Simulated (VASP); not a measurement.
# W (Im-3m) in VASP: further runs

Runs on W. Level: PBE. Tasks: elastic constants.

Everything below comes from runs of VASP 6.6.1. Logs are shortened: lines on timing, memory, paths and dates and some standing lists are left out, and cuts for length are marked.

### Step 1. The cell of the first run

The structure is cubic, space group Im-3m (No. 229). Conventional cell: a = 3.177 Å, b = 3.177 Å, c = 3.177 Å, α = 90.00°, β = 90.00°, γ = 90.00°. W (site symmetry m-3m) has 14 W at 2.75 to 3.18 Å within 3.6 Å.

### Step 2. Elastic constants, PBE

File INCAR:

```
ALGO = Normal ; EDIFF = 1E-8
ENCUT = 600 ; GGA = PE
IBRION = 6 ; ISIF = 3
ISMEAR = 0 ; LASPH = T
LCHARG = T ; LREAL = F
LWAVE = F ; NELM = 60
NFREE = 2 ; NSW = 1
POTIM = 0.015 ; PREC = Accurate
SIGMA = 0.1
```

File KPOINTS:

```
k-points
0
Gamma
  6 6 6
```

File POSCAR:

```
W
1.0
   -1.5886147200      1.5886147200      1.5886147200
    1.5886147200     -1.5886147200      1.5886147200
    1.5886147200      1.5886147200     -1.5886147200
W
1
Direct
    0.0000000000      0.0000000000      0.0000000000
```

Potentials or basis: VASP PAW PBE potentials, release 64 (W_sv).

Launch:

```console
$ cat potpaw_PBE.64/W_sv/POTCAR > POTCAR
$ mpirun -np 1 vasp_std > vasp.out
```

OUTCAR:

```text
EDIFF = 1E-8
   ENCUT = 600
   GGA = PE
   IBRION = 6
   ISIF = 3
   ISMEAR = 0
   LASPH = T
   LREAL = F
   NELM = 60
   NFREE = 2
   NSW = 1
   POTIM = 0.015
   PREC = Accurate

 ion  position               nearest neighbor table
   1  0.000  0.000  0.000-

  LATTYP: Found a body centered cubic cell.
 ALAT       =     3.1772294400

  Lattice vectors:

 A1 = (  -1.5886147200,   1.5886147200,   1.5886147200)
 A2 = (   1.5886147200,  -1.5886147200,   1.5886147200)
 A3 = (   1.5886147200,   1.5886147200,  -1.5886147200)

Analysis of symmetry for initial positions (statically):
=====================================================================
 Subroutine PRICEL returns:
 Original cell was already a primitive cell.

 Routine SETGRP: Setting up the symmetry group for a
 body centered cubic supercell.

 Subroutine GETGRP returns: Found 48 space group operations
 (whereof 48 operations were pure point group operations)
 out of a pool of 48 trial point group operations.

The static configuration has the point symmetry O_h .

Analysis of symmetry for dynamics (positions and initial velocities):
=====================================================================
 Subroutine PRICEL returns:
 Original cell was already a primitive cell.

 Routine SETGRP: Setting up the symmetry group for a
 body centered cubic supercell.

 Subroutine GETGRP returns: Found 48 space group operations
 (whereof 48 operations were pure point group operations)
 out of a pool of 48 trial point group operations.

The dynamic configuration has the point symmetry O_h .

 Subroutine INISYM returns: Found 48 space group operations
 (whereof 48 operations are pure point group operations),
 and found     1 'primitive' translations

----------------------------------------------------------------------------------------

                                     Primitive cell

  volume of cell :      16.0367

  direct lattice vectors                    reciprocal lattice vectors
    -1.588614720  1.588614720  1.588614720     0.000000000  0.314739624  0.314739624
     1.588614720 -1.588614720  1.588614720     0.314739624  0.000000000  0.314739624
     1.588614720  1.588614720 -1.588614720     0.314739624  0.314739624  0.000000000

  length of vectors
     2.751561409  2.751561409  2.751561409     0.445109045  0.445109045  0.445109045

  position of ions in fractional coordinates (direct lattice)
     0.000000000  0.000000000  0.000000000

  ion indices of the primitive-cell ions
   primitive index   ion index
                 1           1

----------------------------------------------------------------------------------------

 KPOINTS: k-points

Automatic generation of k-mesh.
 Grid dimensions read from file:
 generate k-points for:    6    6    6

 Generating k-lattice:

  Cartesian coordinates                     Fractional coordinates (reciprocal lattice)
     0.000000000  0.052456604  0.052456604     0.166666667  0.000000000  0.000000000
     0.052456604  0.000000000  0.052456604     0.000000000  0.166666667  0.000000000
     0.052456604  0.052456604  0.000000000     0.000000000  0.000000000  0.166666667

  Length of vectors
     0.074184841  0.074184841  0.074184841

  Shift w.r.t. Gamma in fractional coordinates (k-lattice)
     0.000000000  0.000000000  0.000000000

 Subroutine IBZKPT returns following result:
 ===========================================

 Found     16 irreducible k-points:

 Following reciprocal coordinates:
            Coordinates               Weight
  0.000000  0.000000  0.000000      1.000000
  0.166667  0.000000  0.000000     12.000000
  0.333333  0.000000  0.000000     12.000000
  0.500000  0.000000  0.000000      6.000000
  0.166667  0.166667  0.000000     24.000000
  0.333333  0.166667  0.000000     48.000000
[... 8 lines left out ...]
  0.500000  0.500000  0.333333     12.000000
  0.500000  0.500000  0.500000      1.000000
   k-points           NKPTS =     16   k-points in BZ     NKDIM =     16   number of bands    NBANDS=     11
   number of dos      NEDOS =    301   number of ions     NIONS =      1
   total plane-waves  NPLWV =  13824
   dimension x,y,z NGX =    24 NGY =   24 NGZ =   24
   dimension x,y,z NGXF=    48 NGYF=   48 NGZF=   48
   ions per type =               1
   NGX,Y,Z   is equivalent  to a cutoff of  14.50, 14.50, 14.50 a.u.
   NGXF,Y,Z  is equivalent  to a cutoff of  29.00, 29.00, 29.00 a.u.
 SYSTEM =  unknown system
   PREC   = accura    normal or accurate (medium, high low for compatibility)
   ISTART =      0    job   : 0-new  1-cont  2-samecut
   ICHARG =      2    charge: 1-file 2-atom 10-const
   ISPIN  =      1    spin polarized calculation?
   LNONCOLLINEAR =      F non collinear calculations
   LSORBIT =      F    spin-orbit coupling
   LASPH  =      T    aspherical Exc in radial PAW
   ENCUT  =  600.0 eV  44.10 Ry    6.64 a.u.   5.50  5.50  5.50*2*pi/ulx,y,z
   NELM   =     60;   NELMIN=  2; NELMDL= -5     # of ELM steps
   EDIFF  = 0.1E-07   stopping-criterion for ELM
   LREAL  =      F    real-space projection
   EDIFFG = 0.1E-06   stopping-criterion for IOM
   NSW    =     49    number of steps for IOM
   IBRION =      6    ionic relax: 0-MD 1-quasi-New 2-CG
   NFREE  =      2    steps in history (QN), initial steepest desc. (CG)
   ISIF   =      3    stress and relaxation
   ISYM   =      2    0-nonsym 1-usesym 2-fastsym
   POTIM  = 0.0150    time-step for ionic-motion
   TEBEG  =    0.0;   TEEND  =   0.0 temperature during run
   PSTRESS=    0.0 pullay stress
   NELECT =      14.0000    total number of electrons
   NUPDOWN=      -1.0000    fix difference up-down
   EMIN   =  10.00;   EMAX   =-10.00  energy-range for DOS
   EFERMI =   0.00;   METHOD = LEGACY
   ISMEAR =     0;   SIGMA  =   0.10  broadening in eV -4-tet -1-fermi 0-gaus
   EFERMI_NEDOS =   21; number of points for ismear=-14 and -15
   IALGO  =     38    algorithm
   IMIX   =      4    mixing-type and parameters
     AMIX     =   0.40;   BMIX     =  1.00
     AMIX_MAG =   1.60;   BMIX_MAG =  1.00
  volume/ion in A,a.u.               =      16.04       108.22
  Fermi-wavevector in a.u.,A,eV,Ry     =   1.564632  2.956726 33.308068  2.448074
  Thomas-Fermi vector in A             =   2.667227
   LORBIT       =      0    0 simple, 1 ext, 2 COOP (PROOUT), +10 PAW based schemes
   GGA     = PE    functional components
   LHFCALC =     F    Hartree Fock is set to
   AEXX    =    0.0000 exact exchange contribution
   IVDW    =     0    specifies the selected vdW correction
   LEPSILON=     F    determine dielectric tensor
   LRPA    =     F    only Hartree local field effects (RPA)
 finite differences with symmetry
 non-spin polarized calculation
 Gauss-broadening in eV      SIGMA  =   0.10
  energy-cutoff  :      600.00
  volume of cell :       16.04
 maximum number of plane-waves:       555
 NGX is ok and might be reduce to    24
   NGX = 11   NGY = 11   NGZ = 11

--------------------------------------- Ionic step        1  -------------------------------------------

 number of electron      14.0000002 magnetization

 Free energy of the ion-electron system (eV)
  ---------------------------------------------------
  ext. energy  EPLUGINS =         0.00000000
  ---------------------------------------------------
  free energy    TOTEN  =       -13.00074834 eV

  energy without entropy =      -12.99962224  energy(sigma->0) =      -13.00018529

------------------------ aborting loop because EDIFF is reached ----------------------------------------

  FORCE on cell =-STRESS in cart. coord.  units (eV):
  Direction    XX          YY          ZZ          XY          YZ          ZX
  --------------------------------------------------------------------------------------
  -------------------------------------------------------------------------------------
  Total        0.0599161      0.0599161      0.0599161      0.0000000     -0.0000000      0.0000000
  in kB        5.9860227      5.9860227      5.9860227      0.0000000     -0.0000000      0.0000000
  external PRESSURE =       5.9860227 kB  Pullay stress =       0.0000000 kB
[... 86 lines left out ...]
  FREE ENERGIE OF THE ION-ELECTRON SYSTEM (eV)
  ---------------------------------------------------
  free  energy   TOTEN  =       -12.9929696444 eV

  energy  without entropy=      -12.9907305319  energy(sigma->0) =      -12.99185009

[... ionic steps 4 to 12 ...]

--------------------------------------- Ionic step       13  -------------------------------------------

 number of electron      14.0000002 magnetization

------------------------ aborting loop because EDIFF is reached ----------------------------------------

  FORCE on cell =-STRESS in cart. coord.  units (eV):
  Direction    XX          YY          ZZ          XY          YZ          ZX
  --------------------------------------------------------------------------------------
  -------------------------------------------------------------------------------------
  Total        0.0690998      0.0523926      0.0709577      0.0000000      0.0000000      0.2177818
  in kB        6.9035382      5.2343725      7.0891535      0.0000000      0.0000000     21.7578762
  external PRESSURE =       6.4090214 kB  Pullay stress =       0.0000000 kB
[... 55 lines left out ...]
  energy  without entropy=      -12.9996220802  energy(sigma->0) =      -13.00018513

--------------------------------------- Ionic step       15  -------------------------------------------

 number of electron      14.0000001 magnetization

 Free energy of the ion-electron system (eV)
  ---------------------------------------------------
  ext. energy  EPLUGINS =         0.00000000
  ---------------------------------------------------
  free energy    TOTEN  =       -13.00074818 eV

  energy without entropy =      -12.99962208  energy(sigma->0) =      -13.00018513

 E-fermi :  11.4795     XC(G=0): -13.5670

 val. band max:       11.3444045122   @ k =   0.1667   0.0000   0.0000
 cond. band min:      11.6255779722   @ k =   0.5000   0.5000   0.1667
 fundamental gap:      0.2811734599
 Fermi energy:        11.4795499502

 k-point     1 :       0.0000    0.0000    0.0000
  band No.  band energies     occupation
      1     -62.8677      2.00000
      2     -26.4517      2.00000
      3     -26.4517      2.00000
      4     -26.4517      2.00000
      5       1.7013      2.00000
      6      10.0915      2.00000
      7      10.0915      2.00000
      8      10.0915      2.00000
      9      13.5325      0.00000
     10      13.5325      0.00000
     11      25.7629      0.00000
[... 236 lines left out ...]
  FREE ENERGIE OF THE ION-ELECTRON SYSTEM (eV)
  ---------------------------------------------------
  free  energy   TOTEN  =       -13.0007481833 eV

  energy  without entropy=      -12.9996220841  energy(sigma->0) =      -13.00018513

 INTERNAL STRAIN TENSORS FROM STRAINED CELLS
 ============================================

 INTERNAL STRAIN TENSOR FOR ION    1 for displacements in x,y,z  (eV/Angst):
          X           Y           Z          XY          YZ          ZX
  --------------------------------------------------------------------------------
  x    -0.00000    -0.00000    -0.00000     0.00000     0.00000    -0.00000
  y    -0.00000    -0.00000    -0.00000    -0.00000     0.00000    -0.00000
  z     0.00000    -0.00000    -0.00000     0.00000    -0.00000     0.00000

 INTERNAL STRAIN TENSORS FROM DISPLACED ATOMS
 ============================================

 INTERNAL STRAIN TENSOR FOR ION    1 for displacements in x,y,z  (eV/Angst):
          X           Y           Z          XY          YZ          ZX
  --------------------------------------------------------------------------------
  x     0.00000     0.00000     0.00000     0.00000     0.00000     0.00000
  y     0.00000     0.00000     0.00000     0.00000     0.00000     0.00000
  z     0.00000     0.00000     0.00000     0.00000     0.00000     0.00000

 Eigenvectors and eigenvalues of the dynamical matrix
 ----------------------------------------------------

   1 f/i=    0.000000 THz     0.000000 2PiTHz    0.000000 cm-1     0.000000 meV
             X         Y         Z           dx          dy          dz
      0.000000  0.000000  0.000000     0.066519   -0.997785    0.000000

   2 f/i=    0.000000 THz     0.000000 2PiTHz    0.000000 cm-1     0.000000 meV
             X         Y         Z           dx          dy          dz
      0.000000  0.000000  0.000000     0.000000    0.000000    1.000000

   3 f/i=    0.000000 THz     0.000000 2PiTHz    0.000000 cm-1     0.000000 meV
             X         Y         Z           dx          dy          dz
      0.000000  0.000000  0.000000     0.997785    0.066519    0.000000

--------------------------------------------------------------------------------------------------------

 ELASTIC MODULI CONTR FROM IONIC RELAXATION (kBar)
 Direction    XX          YY          ZZ          XY          YZ          ZX
 --------------------------------------------------------------------------------
 XX           0.0000      0.0000      0.0000      0.0000      0.0000      0.0000
 YY           0.0000      0.0000      0.0000      0.0000      0.0000      0.0000
 ZZ           0.0000      0.0000      0.0000      0.0000      0.0000      0.0000
 XY           0.0000      0.0000      0.0000      0.0000      0.0000      0.0000
 YZ           0.0000      0.0000      0.0000      0.0000      0.0000      0.0000
 ZX           0.0000      0.0000      0.0000      0.0000      0.0000      0.0000
 --------------------------------------------------------------------------------

 TOTAL ELASTIC MODULI (kBar)
 Direction    XX          YY          ZZ          XY          YZ          ZX
 --------------------------------------------------------------------------------
 XX        5798.4933   1748.8367   1748.8367      0.0000      0.0000      0.0000
 YY        1748.8367   5798.4933   1748.8367      0.0000      0.0000      0.0000
 ZZ        1748.8367   1748.8367   5798.4933     -0.0000      0.0000     -0.0000
 XY           0.0000      0.0000     -0.0000   1451.1983     -0.0000      0.0000
 YZ           0.0000      0.0000      0.0000     -0.0000   1451.1983      0.0000
 ZX           0.0000      0.0000     -0.0000      0.0000      0.0000   1451.1983
 --------------------------------------------------------------------------------
```

Wall time 2.4 min (1 thread of AMD EPYC 7R43 (Zen 3), shared host); peak memory 0.13 GiB.

What came out:

```
Elastic constants C11, C12, C44 : 580, 175, 145 GPa
Voigt bulk modulus              : 310 GPa
```

Elastic tensor in Voigt notation (GPa, in the Cartesian axes of the cell as first typed):
```
580 175 175   0   0   0
175 580 175   0   0   0
175 175 580   0   0   0
  0   0   0 145   0   0
  0   0   0   0 145   0
  0   0   0   0   0 145
```

Clamped-ion elastic tensor (GPa):
```
580 175 175   0   0   0
175 580 175   0   0   0
175 175 580   0   0   0
  0   0   0 145   0   0
  0   0   0   0 145   0
  0   0   0   0   0 145
```

On the elastic constants: the cell is under a pressure of 0.60 GPa, the mean of the first three numbers on OUTCAR's first "in kB" line. By convention, VASP's IBRION = 6 tables give the curvature of the energy in logarithmic strain, while the moduli and stability follow from the slopes of stress against strain. In a stressed cell the two differ by the pressure in the nine constants of the upper-left block (C11, C12, …, C33). So 0.60 GPa was added to those nine, and the others, such as C44, are unchanged. The table in the OUTCAR excerpt is as VASP printed it.

Caveat: the k points lie up to 0.47 Å⁻¹ apart; spin-orbit coupling is left out, which moves the levels of the heavy elements.

### Step 3. Elastic constants, PBE

File INCAR:

```
PREC = Accurate
ENCUT = 600
EDIFF = 1E-8
ISMEAR = 0
SIGMA = 0.1
LREAL = F
LASPH = T
NELM = 100
ALGO = Normal
ISIF = 3
LWAVE = F
LCHARG = F
GGA = PE
IBRION = 6
NFREE = 2
POTIM = 0.015
NSW = 1
```

File KPOINTS:

```
regular mesh
0
Gamma
  12 12 12
```

POSCAR is that of step 2.

Potentials or basis: VASP PAW PBE potentials, release 64 (W_sv).

Launch:

```console
$ cat potpaw_PBE.64/W_sv/POTCAR > POTCAR
$ mpirun -np 1 vasp_std > vasp.out
```

Run time: 8 min. Hardware: 1 thread of AMD EPYC 7R43 (Zen 3), shared host; peak memory 0.27 GiB.

It converged, with:

- Elastic constants C11, C12, C44: 524, 209, 123 GPa
- Voigt bulk modulus: 314 GPa

Elastic tensor in Voigt notation (GPa, in the Cartesian axes of the cell as first typed):
```
524 209 209   0   0   0
209 524 209   0   0   0
209 209 524   0   0   0
  0   0   0 123   0   0
  0   0   0   0 123   0
  0   0   0   0   0 123
```

Clamped-ion elastic tensor (GPa):
```
524 209 209   0   0   0
209 524 209   0   0   0
209 209 524   0   0   0
  0   0   0 123   0   0
  0   0   0   0 123   0
  0   0   0   0   0 123
```

On the elastic constants: here the cell is under a pressure of 2.7 GPa, so 2.7 GPa was added to the nine constants of the upper-left block (C11, C12, …, C33). That makes C11 524 GPa in place of 522, and the Voigt bulk modulus 314 GPa in place of 311.

Caveat: the cell is under stress, which shifts elastic constants; spin-orbit coupling is left out, which moves the levels of the heavy elements.
